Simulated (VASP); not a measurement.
# WSe2 in VASP: notebook, part 2 of 2

VASP 6.6.1. The steps go on from the part before.

### 3 Single point, PBE+D3(BJ)

The input, INCAR:

```
PREC = Accurate ; ENCUT = 400
EDIFF = 1E-6 ; ISMEAR = 1
SIGMA = 0.1 ; LREAL = False
LASPH = True ; NELM = 120
ALGO = Normal ; ISIF = 2
LWAVE = False ; LCHARG = False
LDIPOL = True ; IDIPOL = 3
DIPOL = 0.5 0.5 0.384 ; GGA = PE
IVDW = 12 ; NBANDS = 35
GGA_COMPAT = False ; NELMDL = -8
```

The input, KPOINTS:

```
regular mesh
0
Gamma
  12 12 1
```

The input, POSCAR:

```
WSe2
1.0
    3.2437930916      0.0000000000      0.0000000000
   -1.6218965458      2.8092072219      0.0000000000
    0.0000000000      0.0000000000     24.4567227033
W Se
2 4
Direct
    0.0000000000      0.0000000000      0.2551110691
    0.0000000000      0.0000000000      0.5122330649
    0.3333333333      0.6666666667      0.3262236502
    0.6666666667      0.3333333333      0.1839984880
    0.3333333333      0.6666666667      0.5833456460
    0.6666666667      0.3333333333      0.4411204838
```

Potentials or basis: VASP PAW PBE potentials, release 64 (W_sv, Se).

The run is started by

```console
cat potpaw_PBE.64/W_sv/POTCAR potpaw_PBE.64/Se/POTCAR > POTCAR
mpirun -np 1 vasp_std > vasp.out
```

OUTCAR:

```text
PREC = Accurate
   ENCUT = 400
   EDIFF = 1E-6
   ISMEAR = 1
   LREAL = False
   LASPH = True
   NELM = 120
   ISIF = 2
   GGA = PE
   IVDW = 12
   NELMDL = -8
 IVDW          = 12

 ion  position               nearest neighbor table
   1  0.000  0.000  0.255-   3 2.56   4 2.56   3 2.56   4 2.56   3 2.56   4 2.56
   2  0.000  0.000  0.512-   5 2.56   6 2.56   5 2.56   6 2.56   5 2.56   6 2.56
   3  0.333  0.667  0.326-   1 2.56   1 2.56   1 2.56
   4  0.667  0.333  0.184-   1 2.56   1 2.56   1 2.56
   5  0.333  0.667  0.583-   2 2.56   2 2.56   2 2.56
   6  0.667  0.333  0.441-   2 2.56   2 2.56   2 2.56

  LATTYP: Found a hexagonal cell.
 ALAT       =     3.2437930916
 C/A-ratio  =     7.5395446049

  Lattice vectors:

 A1 = (   3.2437930916,   0.0000000000,   0.0000000000)
 A2 = (  -1.6218965458,   2.8092072219,   0.0000000000)
 A3 = (   0.0000000000,   0.0000000000,  24.4567227033)

Analysis of symmetry for initial positions (statically):
=====================================================================
 Subroutine PRICEL returns:
 Original cell was already a primitive cell.

[... 187 lines left out ...]
      1     -73.0709      2.00000
      2     -73.0709      2.00000
      3     -37.2702      2.00000
      4     -37.2702      2.00000
      5     -37.1948      2.00000
      6     -37.1948      2.00000
[... 711 lines left out ...]
     34       5.5082      0.00000
     35       5.7177      0.00000

------------------------ aborting loop because EDIFF is reached ----------------------------------------

 vacuum level on the upper side and lower side of the slab       (xc-potential included)        -0.139        -0.142

 Edisp (eV)   -2.50286

 E8    (eV) :    -1.1517

  FORCE on cell =-STRESS in cart. coord.  units (eV):
  Direction    XX          YY          ZZ          XY          YZ          ZX
  --------------------------------------------------------------------------------------
  -------------------------------------------------------------------------------------
  Total       0.69251     0.69251    -0.08315     0.00000     0.00000     0.00000
  in kB       4.97853     4.97853    -0.59776     0.00000     0.00000     0.00000
  external pressure =        3.12 kB  Pullay stress =        0.00 kB

 VOLUME and BASIS-vectors are now :
 -----------------------------------------------------------------------------
  energy-cutoff  :      400.00
  volume of cell :      222.86
      direct lattice vectors                 reciprocal lattice vectors
     3.243793092  0.000000000  0.000000000     0.308281068  0.177986158  0.000000000
    -1.621896546  2.809207222  0.000000000     0.000000000  0.355972316  0.000000000
     0.000000000  0.000000000 24.456722703     0.000000000  0.000000000  0.040888553

 POSITION                                       TOTAL-FORCE (eV/Angst)
 -----------------------------------------------------------------------------------
      0.00000      0.00000      6.23918        -0.000000     -0.000000      0.102885
      0.00000      0.00000     12.52754         0.000000      0.000000     -0.102885
     -0.00000      1.87280      7.97836        -0.000000     -0.000000     -0.251492
      1.62190      0.93640      4.50000         0.000000     -0.000000      0.007021
     -0.00000      1.87280     14.26672        -0.000000      0.000000     -0.007021
      1.62190      0.93640     10.78836         0.000000      0.000000      0.251492
 -----------------------------------------------------------------------------------
    total drift:                               -0.000000      0.000000      0.000169

  FREE ENERGIE OF THE ION-ELECTRON SYSTEM (eV)
  ---------------------------------------------------
  free  energy   TOTEN  =       -44.0356973879 eV

  energy  without entropy=      -44.0356252032  energy(sigma->0) =      -44.03567333

 vacuum level on the upper side and lower side of the slab         5.957         5.955
```

OSZICAR:

```text
N       E                     dE             d eps       ncg     rms          rms(c)
DAV:   1     0.413166298538E+03    0.41317E+03   -0.24489E+04  1586   0.107E+03
DAV:   2    -0.142493814588E+02   -0.42742E+03   -0.41614E+03  1689   0.303E+02
DAV:   3    -0.425639879211E+02   -0.28315E+02   -0.27840E+02  1622   0.749E+01
[... 17 lines left out ...]
DAV:  21    -0.415327752369E+02   -0.20231E-04   -0.11142E-06  1190   0.544E-03    0.199E-03
DAV:  22    -0.415328066813E+02   -0.31444E-04   -0.14473E-06  1111   0.392E-03    0.337E-03
DAV:  23    -0.415328246023E+02   -0.17921E-04   -0.97952E-07  1116   0.289E-03    0.149E-03
DAV:  24    -0.415328290072E+02   -0.44049E-05   -0.24337E-07  1016   0.139E-03    0.562E-04
DAV:  25    -0.415328326017E+02   -0.35944E-05   -0.28778E-07  1038   0.110E-03    0.107E-04
DAV:  26    -0.415328328567E+02   -0.25504E-06   -0.22479E-08   917   0.494E-04
   1 F= -.44035697E+02 E0= -.44035673E+02  d E =-.721847E-04
```

Run time: 3.4 min. Hardware: 1 thread of Intel Xeon 8481C, shared host; peak memory 0.34 GiB.

Results:

* Free energy: -44.0357 eV
* Largest force: 0.251 eV/Å
* Band gap on the k mesh: zero (bands 26 and 27 overlap by 0.16 eV)
* Dispersion energy per atom: -0.417 eV

Forces in eV/Å, atoms in the order of the input:
```
W    0.000  0.000  0.103
W    0.000  0.000 -0.103
Se   0.000  0.000 -0.251
Se   0.000  0.000  0.007
Se   0.000  0.000 -0.007
Se   0.000  0.000  0.251
```

Caveat: spin-orbit coupling is left out, which moves the levels of the heavy elements.

### 4 Single point, PBE+D3(BJ) (layers slid over each other)

The input, INCAR:

```
SYSTEM = WSe2
ALGO = Normal ; DIPOL = 0.5 0.5 0.384
EDIFF = 1E-6 ; ENCUT = 400
GGA = PE ; GGA_COMPAT = .False.
IDIPOL = 3 ; ISIF = 2
ISMEAR = 0 ; IVDW = 12
LASPH = .True. ; LCHARG = .True.
LDIPOL = .True. ; LELF = .True.
LREAL = .False. ; LVACPOTAV = .True.
LVHAR = .True. ; LWAVE = .False.
NBANDS = 35 ; NELM = 120
NELMDL = -8 ; PREC = Accurate
SIGMA = 0.1
```

The input, KPOINTS:

```
k-points
0
Gamma
  12 12 1
  0 0 0
```

POSCAR is that of step 3.

Potentials or basis: VASP PAW PBE potentials, release 64 (W_sv, Se).

The run is started by

```console
cat potpaw_PBE.64/W_sv/POTCAR potpaw_PBE.64/Se/POTCAR > POTCAR
mpirun -np 1 vasp_std > vasp.out
```

OUTCAR:

```text
SYSTEM = WSe2
   EDIFF = 1E-6
   ENCUT = 400
   GGA = PE
   ISIF = 2
   ISMEAR = 0
   IVDW = 12
   LASPH = .True.
   LREAL = .False.
   NELM = 120
   NELMDL = -8
   PREC = Accurate
 IVDW          = 12

 ion  position               nearest neighbor table
   1  0.000  0.000  0.255-   3 2.56   4 2.56   3 2.56   4 2.56   3 2.56   4 2.56
   2  0.000  0.000  0.512-   5 2.56   6 2.56   5 2.56   6 2.56   5 2.56   6 2.56
   3  0.333  0.667  0.326-   1 2.56   1 2.56   1 2.56
   4  0.667  0.333  0.184-   1 2.56   1 2.56   1 2.56
   5  0.333  0.667  0.583-   2 2.56   2 2.56   2 2.56
   6  0.667  0.333  0.441-   2 2.56   2 2.56   2 2.56
[... 933 lines left out ...]
  Total       0.69607     0.69607    -0.05666     0.00000     0.00000     0.00000
  in kB       5.00412     5.00412    -0.40731     0.00000     0.00000     0.00000
  external pressure =        3.20 kB  Pullay stress =        0.00 kB

 VOLUME and BASIS-vectors are now :
 -----------------------------------------------------------------------------
  energy-cutoff  :      400.00
  volume of cell :      222.86
      direct lattice vectors                 reciprocal lattice vectors
     3.243793092  0.000000000  0.000000000     0.308281068  0.177986158  0.000000000
    -1.621896546  2.809207222  0.000000000     0.000000000  0.355972316  0.000000000
     0.000000000  0.000000000 24.456722703     0.000000000  0.000000000  0.040888553

 POSITION                                       TOTAL-FORCE (eV/Angst)
 -----------------------------------------------------------------------------------
      0.00000      0.00000      6.23918         0.000000     -0.000000      0.095704
      0.00000      0.00000     12.52754        -0.000000     -0.000000     -0.095704
     -0.00000      1.87280      7.97836         0.000000     -0.000000     -0.249572
      1.62190      0.93640      4.50000         0.000000     -0.000000      0.008377
     -0.00000      1.87280     14.26672        -0.000000      0.000000     -0.008377
      1.62190      0.93640     10.78836        -0.000000      0.000000      0.249572
 -----------------------------------------------------------------------------------
    total drift:                               -0.000000      0.000000      0.000165

  FREE ENERGIE OF THE ION-ELECTRON SYSTEM (eV)
  ---------------------------------------------------
  free  energy   TOTEN  =       -44.0418861454 eV

  energy  without entropy=      -44.0295639922  energy(sigma->0) =      -44.03572507

 vacuum level on the upper side and lower side of the slab         6.063         6.063
```

OSZICAR:

```text
N       E                     dE             d eps       ncg     rms          rms(c)
DAV:   1     0.413156881218E+03    0.41316E+03   -0.24489E+04  1586   0.107E+03
DAV:   2    -0.142538780349E+02   -0.42741E+03   -0.41615E+03  1689   0.303E+02
DAV:   3    -0.425712234734E+02   -0.28317E+02   -0.27838E+02  1622   0.749E+01
[... 17 lines left out ...]
DAV:  21    -0.415389638576E+02   -0.20554E-04   -0.11417E-06  1209   0.547E-03    0.211E-03
DAV:  22    -0.415389952455E+02   -0.31388E-04   -0.14339E-06  1119   0.400E-03    0.365E-03
DAV:  23    -0.415390134035E+02   -0.18158E-04   -0.99195E-07  1108   0.298E-03    0.148E-03
DAV:  24    -0.415390176148E+02   -0.42112E-05   -0.22794E-07  1016   0.137E-03    0.533E-04
DAV:  25    -0.415390213460E+02   -0.37312E-05   -0.29826E-07  1019   0.111E-03    0.104E-04
DAV:  26    -0.415390216143E+02   -0.26828E-06   -0.23114E-08   922   0.495E-04
   1 F= -.44041886E+02 E0= -.44035725E+02  d E =-.123222E-01
```

stdout:

```text
POSCAR found type information on POSCAR W Se
 POSCAR found :  2 types and       6 ions
 scaLAPACK will be used
 LDA part: xc-table for (Slater+PW92), standard interpolation
 POSCAR, INCAR and KPOINTS ok, starting setup
 FFT: planning ... GRIDC
 FFT: planning ... GRID_SOFT
 FFT: planning ... GRID
 WAVECAR not read
 entering main loop
 -----------------------------------------------------------------------------
|                                                                             |
|           W    W    AA    RRRRR   N    N  II  N    N   GGGG   !!!           |
|           W    W   A  A   R    R  NN   N  II  NN   N  G    G  !!!           |
|           W    W  A    A  R    R  N N  N  II  N N  N  G       !!!           |
|           W WW W  AAAAAA  RRRRR   N  N N  II  N  N N  G  GGG   !            |
|           WW  WW  A    A  R   R   N   NN  II  N   NN  G    G                |
|           W    W  A    A  R    R  N    N  II  N    N   GGGG   !!!           |
|                                                                             |
|     Did not find any points to average over, which means that no vacuum     |
|     field-free region was found. Please increase the size of  your cell     |
|     in the dimension of the dipole correction to obtain accurate            |
|     workfunction values.                                                    |
|                                                                             |
 -----------------------------------------------------------------------------
```

Wall time 4.5 min (1 thread of Intel Xeon (Emerald Rapids), shared host); peak memory 0.34 GiB.

What came out:

| Item | Value |
| --- | --- |
| Free energy | -44.0419 eV |
| Largest force | 0.250 eV/Å |
| Band gap on the k mesh | zero (bands 26 and 27 overlap by 0.16 eV) |
| Dispersion energy per atom | -0.417 eV |

Forces on the atoms (eV/Å):
```
W    0.000  0.000  0.096
W    0.000  0.000 -0.096
Se   0.000  0.000 -0.250
Se   0.000  0.000  0.008
Se   0.000  0.000 -0.008
Se   0.000  0.000  0.250
```

Levels at points of the mesh, in eV from the Fermi level:
```csv
k point,band 23,band 24,band 25,band 26,band 27,band 28,band 29,band 30
"(0.00, 0.00, 0.00)",-0.59,-0.59,-0.58,-0.58,0.31,0.31,0.45,0.45
"(0.50, 0.00, 0.00)",-2.50,-2.15,-1.51,-1.24,1.72,1.72,1.79,2.07
```

Caveat: the cell differs from its parent crystal (layers slid over each other); spin-orbit coupling is left out, which moves the levels of the heavy elements.

### 5 The runs side by side

| cell | smearing | gap on the mesh (eV) | largest force (eV/Å) |
| --- | --- | --- | --- |
| as given, atomic positions A | gaussian 0.1 eV | none | 0.07 |
| as given, atomic positions B | methfessel-paxton 0.1 eV | none | 0.25 |
| as given, atomic positions B | gaussian 0.1 eV | none | 0.25 |

Alike in all rows: task single point; level PBE+D3(BJ); potentials or basis VASP PAW PBE potentials, release 64 (W_sv, Se); no spin polarisation; k mesh 12 × 12 × 1; cutoff (eV) 400.

Caveats: spin-orbit coupling is left out, which moves the levels of the heavy elements.

Total energies depend on the potentials used, so only differences within one code and one set of settings carry meaning.
